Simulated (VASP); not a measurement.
# Cr (P6_3/mmc) in VASP: single point with LDA

Aim: the single point of Cr with LDA.

All numbers are computed with VASP 6.6.1; they aren't measurements. Logs are shortened: lines on timing, memory, paths and dates and some standing lists are left out, and cuts for length are marked.

## Step 1: The cell of the first run

It takes space group P6_3/mmc (No. 194, hexagonal). Conventional cell: a = 2.714 Å, b = 2.714 Å, c = 4.410 Å, α = 90.00°, β = 90.00°, γ = 120.00°. Cr (site symmetry -6m2) has 12 Cr at 2.71 Å within 3.6 Å.

This isn't the form of Cr at room conditions, which is bcc.

## Step 2: Single point, LDA

File INCAR:

```
PREC = Accurate ; ENCUT = 520
EDIFF = 1E-7 ; ISMEAR = -1
SIGMA = 0.03 ; LREAL = False
LASPH = True ; NELM = 80
ALGO = Normal ; ISIF = 2
LWAVE = False ; LCHARG = False
NBANDS = 32
```

File KPOINTS:

```
regular mesh
0
Gamma
  6 10 6
```

File POSCAR:

```
Cr
1.0
    0.0000000000      0.0000000000      4.4100000000
    2.7140000000      0.0000000000      0.0000000000
    0.0000000000      4.7007858918      0.0000000000
Cr
4
Direct
    0.2500000000      1.0000000000      0.3333333334
    0.2500000000      0.5000000000      0.8333333334
    0.7500000000      0.5000000000      0.1666666666
    0.7500000000      0.0000000000      0.6666666666
```

Potentials or basis: VASP PAW LDA potentials, release 64 (Cr_pv).

Run with:

```bash
cat potpaw_LDA.64/Cr_pv/POTCAR > POTCAR
mpirun -np 1 vasp_std > vasp.out
```

OUTCAR:

```text
PREC = Accurate
   ENCUT = 520
   EDIFF = 1E-7
   ISMEAR = -1
   LREAL = False
   LASPH = True
   NELM = 80
   ISIF = 2

 ion  position               nearest neighbor table
   1  0.250  0.000  0.333-   4 2.71   4 2.71   3 2.71   3 2.71   3 2.71   3 2.71   2 2.71   2 2.71
                             2 2.71   2 2.71
   2  0.250  0.500  0.833-   3 2.71   3 2.71   4 2.71   4 2.71   4 2.71   4 2.71   1 2.71   1 2.71
                             1 2.71   1 2.71
   3  0.750  0.500  0.167-   2 2.71   2 2.71   1 2.71   1 2.71   1 2.71   1 2.71   4 2.71   4 2.71
                             4 2.71   4 2.71
   4  0.750  0.000  0.667-   1 2.71   1 2.71   2 2.71   2 2.71   2 2.71   2 2.71   3 2.71   3 2.71
                             3 2.71   3 2.71

  LATTYP: Found a simple orthorhombic cell.
 ALAT       =     2.7140000000
 B/A-ratio  =     1.6249078850
 C/A-ratio  =     1.7320508076

  Lattice vectors:

 A1 = (  -2.7140000000,   0.0000000000,   0.0000000000)
 A2 = (   0.0000000000,   0.0000000000,   4.4100000000)
 A3 = (   0.0000000000,   4.7007858918,   0.0000000000)

Analysis of symmetry for initial positions (statically):
=====================================================================
 Subroutine PRICEL returns following result:

  LATTYP: Found a hexagonal cell.
 ALAT       =     2.7140000000
 C/A-ratio  =     1.6249078850

  Lattice vectors:

 A1 = (  -2.7140000000,   0.0000000000,   0.0000000000)
 A2 = (   1.3570000000,  -2.3503929459,   0.0000000000)
 A3 = (   0.0000000000,   0.0000000000,   4.4100000000)

   2 primitive cells build up your supercell.

 Routine SETGRP: Setting up the symmetry group for a
 simple orthorhombic supercell.

 Subroutine GETGRP returns: Found  8 space group operations
 (whereof  4 operations were pure point group operations)
 out of a pool of  8 trial point group operations.

The static configuration has the point symmetry C_2h.
 The point group associated with its full space group is D_2h.

Analysis of symmetry for dynamics (positions and initial velocities):
=====================================================================
 Subroutine PRICEL returns following result:

  LATTYP: Found a hexagonal cell.
 ALAT       =     2.7140000000
 C/A-ratio  =     1.6249078850

  Lattice vectors:

 A1 = (  -2.7140000000,   0.0000000000,   0.0000000000)
 A2 = (   1.3570000000,  -2.3503929459,   0.0000000000)
 A3 = (   0.0000000000,   0.0000000000,   4.4100000000)

   2 primitive cells build up your supercell.

 Routine SETGRP: Setting up the symmetry group for a
 simple orthorhombic supercell.

 Subroutine GETGRP returns: Found  8 space group operations
 (whereof  4 operations were pure point group operations)
 out of a pool of  8 trial point group operations.

The dynamic configuration has the point symmetry C_2h.
 The point group associated with its full space group is D_2h.

 Subroutine INISYM returns: Found  8 space group operations
 (whereof  4 operations are pure point group operations),
 and found     2 'primitive' translations

----------------------------------------------------------------------------------------

                                     Primitive cell

  volume of cell :      28.1312

  direct lattice vectors                    reciprocal lattice vectors
    -2.714000000  0.000000000  0.000000000    -0.368459838 -0.212730387  0.000000000
     1.357000000 -2.350392946  0.000000000    -0.000000000 -0.425460773  0.000000000
     0.000000000  0.000000000  4.410000000     0.000000000  0.000000000  0.226757370

  length of vectors
     2.714000000  2.714000000  4.410000000     0.425460773  0.425460773  0.226757370

  position of ions in fractional coordinates (direct lattice)
     0.666666667  0.333333333  0.250000000
     0.333333333  0.666666667  0.750000000

  ion indices of the primitive-cell ions
   primitive index   ion index
                 1           1
                 2           4

----------------------------------------------------------------------------------------

 KPOINTS: regular mesh

Automatic generation of k-mesh.
 Grid dimensions read from file:
 generate k-points for:    6   10    6

 Generating k-lattice:

  Cartesian coordinates                     Fractional coordinates (reciprocal lattice)
     0.000000000  0.000000000  0.037792895     0.166666667  0.000000000  0.000000000
     0.036845984  0.000000000  0.000000000     0.000000000  0.100000000  0.000000000
     0.000000000  0.035455064  0.000000000     0.000000000  0.000000000  0.166666667

  Length of vectors
     0.037792895  0.036845984  0.035455064

  Shift w.r.t. Gamma in fractional coordinates (k-lattice)
     0.000000000  0.000000000  0.000000000

 Subroutine IBZKPT returns following result:
 ===========================================

 Found     96 irreducible k-points:

 Following reciprocal coordinates:
            Coordinates               Weight
  0.000000  0.000000  0.000000      1.000000
  0.166667  0.000000  0.000000      2.000000
  0.333333  0.000000  0.000000      2.000000
  0.500000  0.000000  0.000000      1.000000
  0.000000  0.100000  0.000000      2.000000
  0.166667  0.100000  0.000000      4.000000
[... 16 lines left out ...]
  0.333333  0.500000  0.000000      2.000000
  0.500000  0.500000  0.000000      1.000000
 [... further k-points ...]
   k-points           NKPTS =     96   k-points in BZ     NKDIM =     96   number of bands    NBANDS=     32
   number of dos      NEDOS =    301   number of ions     NIONS =      4
   total plane-waves  NPLWV =  25920
   dimension x,y,z NGX =    36 NGY =   20 NGZ =   36
   dimension x,y,z NGXF=    72 NGYF=   40 NGZF=   72
   ions per type =               4
   NGX,Y,Z   is equivalent  to a cutoff of  13.57, 12.25, 12.73 a.u.
   NGXF,Y,Z  is equivalent  to a cutoff of  27.14, 24.50, 25.46 a.u.
 SYSTEM =  unknown system
   PREC   = accura    normal or accurate (medium, high low for compatibility)
   ISTART =      0    job   : 0-new  1-cont  2-samecut
   ICHARG =      2    charge: 1-file 2-atom 10-const
   ISPIN  =      1    spin polarized calculation?
   LNONCOLLINEAR =      F non collinear calculations
   LSORBIT =      F    spin-orbit coupling
   LASPH  =      T    aspherical Exc in radial PAW
   ENCUT  =  520.0 eV  38.22 Ry    6.18 a.u.   8.20  5.05  8.74*2*pi/ulx,y,z
   NELM   =     80;   NELMIN=  2; NELMDL= -5     # of ELM steps
   EDIFF  = 0.1E-06   stopping-criterion for ELM
   LREAL  =      F    real-space projection
   EDIFFG = 0.1E-05   stopping-criterion for IOM
   NSW    =      0    number of steps for IOM
   IBRION =     -1    ionic relax: 0-MD 1-quasi-New 2-CG
   NFREE  =      0    steps in history (QN), initial steepest desc. (CG)
   ISIF   =      2    stress and relaxation
   ISYM   =      2    0-nonsym 1-usesym 2-fastsym
   POTIM  = 0.5000    time-step for ionic-motion
   TEBEG  =    0.0;   TEEND  =   0.0 temperature during run
   PSTRESS=    0.0 pullay stress
   NELECT =      48.0000    total number of electrons
   NUPDOWN=      -1.0000    fix difference up-down
   EMIN   =  10.00;   EMAX   =-10.00  energy-range for DOS
   EFERMI =   0.00;   METHOD = LEGACY
   ISMEAR =    -1;   SIGMA  =   0.03  broadening in eV -4-tet -1-fermi 0-gaus
   EFERMI_NEDOS =   21; number of points for ismear=-14 and -15
   IALGO  =     38    algorithm
   IMIX   =      4    mixing-type and parameters
     AMIX     =   0.40;   BMIX     =  1.00
     AMIX_MAG =   1.60;   BMIX_MAG =  1.00
  volume/ion in A,a.u.               =      14.07        94.92
  Fermi-wavevector in a.u.,A,eV,Ry     =   1.552681  2.934142 32.801180  2.410819
  Thomas-Fermi vector in A             =   2.657021
   LORBIT       =      0    0 simple, 1 ext, 2 COOP (PROOUT), +10 PAW based schemes
   GGA     = CA    functional components
   LHFCALC =     F    Hartree Fock is set to
   AEXX    =    0.0000 exact exchange contribution
   IVDW    =     0    specifies the selected vdW correction
   LEPSILON=     F    determine dielectric tensor
   LRPA    =     F    only Hartree local field effects (RPA)
 non-spin polarized calculation
  energy-cutoff  :      520.00
  volume of cell :       56.26
 maximum number of plane-waves:      1540
 NGX is ok and might be reduce to    36
   NGX = 17   NGY = 11   NGZ = 17

 number of electron      48.0000012 magnetization

 Free energy of the ion-electron system (eV)
  ---------------------------------------------------
  ext. energy  EPLUGINS =         0.00000000
  ---------------------------------------------------
  free energy    TOTEN  =       -38.90788845 eV

  energy without entropy =      -38.87490824  energy(sigma->0) =      -38.89139835

 E-fermi :   8.0393     XC(G=0): -12.8679

 val. band max:        8.0378218416   @ k =   0.0000   0.0000   0.1667
 cond. band min:       8.0396250266   @ k =   0.3333   0.3000   0.3333
 fundamental gap:      0.0018031850
 Fermi energy:         8.0392988443

 k-point     1 :       0.0000    0.0000    0.0000
  band No.  band energies     occupation
      1     -34.6646      2.00000
      2     -34.6415      2.00000
      3     -34.5609      2.00000
      4     -34.4415      2.00000
      5     -34.3749      2.00000
      6     -34.2788      2.00000
[... 24 lines left out ...]
     31       9.8143      0.00000
     32       9.9819      0.00000

 k-point     2 :       0.1667    0.0000    0.0000
  band No.  band energies     occupation
      1     -34.6567      2.00000
      2     -34.6318      2.00000
      3     -34.5826      2.00000
      4     -34.4097      2.00000
      5     -34.3673      2.00000
      6     -34.2732      2.00000
[... 24 lines left out ...]
     31       9.7995      0.00000
     32       9.8316      0.00000
[... 733 lines left out ...]
     31      10.1822      0.00000
     32      10.1822      0.00000

 k-point    24 :       0.5000    0.5000    0.0000
  band No.  band energies     occupation
      1     -34.5974      2.00000
      2     -34.5974      2.00000
      3     -34.5974      2.00000
      4     -34.5974      2.00000
      5     -34.4142      2.00000
      6     -34.4142      2.00000
[... 24 lines left out ...]
     31      10.0389      0.00000
     32      10.0389      0.00000

 [... further k-points ...]

------------------------ aborting loop because EDIFF is reached ----------------------------------------

  FORCE on cell =-STRESS in cart. coord.  units (eV):
  Direction    XX          YY          ZZ          XY          YZ          ZX
  --------------------------------------------------------------------------------------
  -------------------------------------------------------------------------------------
  Total      -14.7432247    -14.8156201    -11.7394984      0.0000000      0.0000000      0.0000000
  in kB     -419.8403377   -421.9019305   -334.3037274      0.0000000      0.0000000      0.0000000
  external PRESSURE =    -392.0153319 kB  Pullay stress =       0.0000000 kB

 VOLUME and BASIS-vectors are now :
 -----------------------------------------------------------------------------
  energy-cutoff  :      520.00
  volume of cell :       56.26
      direct lattice vectors                 reciprocal lattice vectors
     0.000000000  0.000000000  4.410000000     0.000000000  0.000000000  0.226757370
     2.714000000  0.000000000  0.000000000     0.368459838  0.000000000  0.000000000
     0.000000000  4.700785892  0.000000000     0.000000000  0.212730387  0.000000000

 POSITION                                       TOTAL-FORCE (eV/Angst)
 -----------------------------------------------------------------------------------
      0.00000      1.56693      1.10250         0.000000     -0.010391      0.000000
      1.35700      3.91732      1.10250         0.000000     -0.010391     -0.000000
      1.35700      0.78346      3.30750        -0.000000      0.010391      0.000000
      0.00000      3.13386      3.30750        -0.000000      0.010391     -0.000000
 -----------------------------------------------------------------------------------
    total drift:                               -0.000000      0.000000      0.000000

  FREE ENERGIE OF THE ION-ELECTRON SYSTEM (eV)
  ---------------------------------------------------
  free  energy   TOTEN  =       -38.9078884502 eV

  energy  without entropy=      -38.8749082425  energy(sigma->0) =      -38.89139835
```

It took 46 s on 1 thread of Intel Xeon 6975P-C (Granite Rapids), shared host; peak memory 0.23 GiB.

Results:

| Item | Value |
| --- | --- |
| Free energy | -38.9079 eV |
| Pressure | -39.2 GPa |
| Largest force | 0.010 eV/Å |
| Band gap on the k mesh | zero (bands 24 and 25 overlap by 0.73 eV) |

Forces on the atoms (eV/Å):
```
Cr   0.000 -0.010  0.000
Cr   0.000 -0.010  0.000
Cr   0.000  0.010  0.000
Cr   0.000  0.010  0.000
```

Levels at points of the mesh, in eV from the Fermi level:
```tsv
k point	band 22	band 23	band 24	band 25	band 26	band 27
(0.00, 0.00, 0.00)	-0.31	-0.31	0.06	0.06	0.08	0.52
(0.50, 0.00, 0.00)	-0.37	-0.37	-0.37	0.62	0.62	1.01
(0.00, 0.50, 0.00)	-0.76	-0.28	-0.28	0.04	0.04	1.15
(0.50, 0.50, 0.00)	-0.87	-0.87	-0.87	0.40	0.40	0.40
(0.00, 0.00, 0.50)	-0.38	-0.03	-0.03	0.07	0.07	0.71
(0.50, 0.00, 0.50)	-0.51	-0.51	-0.51	0.35	0.35	0.35
(0.00, 0.50, 0.50)	-0.45	-0.36	-0.36	0.08	0.08	1.94
(0.50, 0.50, 0.50)	0.62	0.62	0.62	1.01	1.01	1.01
```

Caveat: the cell stands under tension; the run has no spin polarisation. Spin polarisation is off, so any magnetic state and its effect on volume and gap are missing.
